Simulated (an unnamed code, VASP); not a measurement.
**SnO in VASP and in the unnamed code**

The input INCAR:

```
PREC     = Accurate       # precision mode
ENCUT    = 520            # plane-wave cutoff, eV
EDIFF    = 1E-6           # SCF threshold, eV
ISMEAR   = 0              # smearing method
SIGMA    = 0.05           # smearing width, eV
LREAL    = False          # projectors in reciprocal space
LASPH    = True           # aspherical terms in the spheres
NELM     = 80             # most SCF steps
ALGO     = Normal         # electronic algorithm
ISIF     = 2              # what is computed and relaxed
LWAVE    = False          # write WAVECAR
LCHARG   = True           # write CHGCAR
GGA      = PE             # functional
IVDW     = 12             # dispersion correction
LELF     = True           # ELF
LVHAR    = True         
NBANDS   = 28             # bands
```

Contents of KPOINTS:

```
Automatic mesh
0
Gamma
  8 6 8
```

POSCAR

```
SnO
1.0
    3.1640828337     -0.0669647161      0.0000000000
   -0.1144728789      5.4088435269      0.0000000000
    0.0000000000      0.0000000000      3.9070816200
Sn O
2 2
Direct
    0.0000000000      0.2344934793      0.5273389918
    0.5000000000      0.7655065207      0.0273389918
    0.0000000000      0.8833967007      0.7226620082
    0.5000000000      0.1166032993      0.2226620082
```

Input for the unnamed code:

```yaml
crystal:
  lattice:
    - [3.1640828337, -0.0669647161, 0.0]
    - [-0.1144728789, 5.4088435269, 0.0]
    - [0.0, 0.0, 3.90708162]
  atoms:
    - { symbol: Sn, position: [0.0, 0.2344934793, 0.5273389918] }
    - { symbol: Sn, position: [0.5, 0.7655065207, 0.0273389918] }
    - { symbol: O, position: [0.0, 0.8833967007, 0.7226620082] }
    - { symbol: O, position: [0.5, 0.1166032993, 0.2226620082] }
basis:
  ecutwfc: 520.0
kpoints:
  mp_grid: { grid: [8, 6, 8] }
hamiltonian:
  xc: pbe
  pseudopotentials: { kind: paw, paw: { folder: soft_1 } }
  dispersion: d3bj
scf:
  occupations: { method: gaussian, width: 0.05 }
output:
  forces: true
  stress: true
  eigenvalues: true
```

Change from the starting cell: engineering shear strain xy -0.0400, equal normal strain along x and y -0.0550.

Alike in both runs: task single point; functional PBE; dispersion D3(BJ); k mesh 8 × 6 × 8; occupations gaussian, width 0.05 eV; no spin polarisation.

```csv
,VASP,unnamed code
version,VASP 6.6.1,unnamed code
potentials or method,"VASP PAW PBE potentials, release 64 (Sn_d, O)","scalar-relativistic, plane waves, PAW"
plane-wave cutoff (eV),520,520
valence electrons in the cell,40,40
```

The unnamed code gave:

```
gap on the k mesh at the Fermi level (eV)                     : 1.14
least direct gap on the mesh (eV)                             : 1.44
pressure (GPa)                                                : 13.5
traceless stress, the component that is largest in VASP (GPa) : -3.09
rms of the force components (eV/Å)                            : 0.895
```

Problem. Which values does VASP return?

Solution. gap on the k mesh at the Fermi level (eV): 1.12; least direct gap on the mesh (eV): 1.42; pressure (GPa): 13.9; traceless stress, the component that is largest in VASP (GPa): -3.17; rms of the force components (eV/Å): 0.944.

Atom by atom the forces differ by 0.050 eV/Å (rms over components).

Time and hardware:

|  | VASP | unnamed code |
| --- | --- | --- |
| wall time | not given | 60 s |
| run on | 1 core | 1 thread |
| processor | Intel Xeon 8259CL | Arm Neoverse N1 |
| launch command | `mpirun -np 1 vasp_std > vasp.out` | `dft run input.yaml --threads 1 --pin off --max-ram 2048MiB --backend cpu --events-out ev --progress --plain --runs-dir out` |

Each run was timed once on a shared host, so it is rough. A time includes anything else that the run computed. The unnamed code was a development build. These times show the scale of the cost.
